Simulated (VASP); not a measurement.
Set up this calculation in VASP 6.6.1, as the native input.

```yaml
Task: electric field gradients
Functional: LDA
Potentials_or_basis: VASP PAW LDA potentials, release 64 (Zr_sv, B)
Cutoff: 520 eV
k_mesh: 13 × 13 × 10
Occupations: fermi-dirac, width 0.03 eV
Spin: no spin polarisation
Dipole_correction: no
Further_INCAR_settings: ALGO = Normal; EDIFF = 1e-08; NBANDS = 16
```

The structure of ZrB2 lies in POSCAR:

```
ZrB2
1.0
    3.1649998255      0.0158249991      0.0158249991
   -1.5687950615      2.7330577523      0.0057923517
    0.0176000000      0.0176000000      3.5200000000
Zr B
1 2
Direct
    0.0000000000      0.0000000000      0.0000000000
    0.3333333333      0.6666666667      0.5000000000
    0.6666666667      0.3333333333      0.5000000000
```

This cell differs from its parent crystal: equal xy, yz and zx shear strains of +1 %.

These files were run (other wordings do the same):

INCAR

```
SYSTEM = ZrB2
PREC = Accurate
ENCUT = 520
EDIFF = 1E-8
ISMEAR = -1
SIGMA = 0.03
LREAL = .FALSE.
LASPH = .TRUE.
NELM = 80
ALGO = Normal
ISIF = 2
LWAVE = .FALSE.
LCHARG = .FALSE.
LEFG = .TRUE.
NBANDS = 16
```

KPOINTS

```
Automatic mesh
0
G
  13 13 10
  0 0 0
```

Potentials or basis: VASP PAW LDA potentials, release 64 (Zr_sv, B).

Launch:

```console
$ cat potpaw_LDA.64/Zr_sv/POTCAR potpaw_LDA.64/B/POTCAR > POTCAR
$ mpirun -np 1 vasp_std > vasp.out
```

Results of the run:

- Pressure: -6.7 GPa
- Largest force: 0.021 eV/Å
- Band gap on the k mesh: zero (bands 9 and 10 overlap by 0.89 eV)
- Largest electric field gradient by atom: Zr +48.1; B +1.9 V/Å²

Caveat: the cell differs from its parent crystal (equal xy, yz and zx shear strains of +1 %); the cell stands under tension; without QUAD_EFG the Cq values of the log hold for a quadrupole moment of 1 mb, not for the nuclei.

Wall time 120 s on 1 thread of Intel(R) Xeon(R) 6975P-C (Granite Rapids) (shared host), peak memory 0.47 GiB.
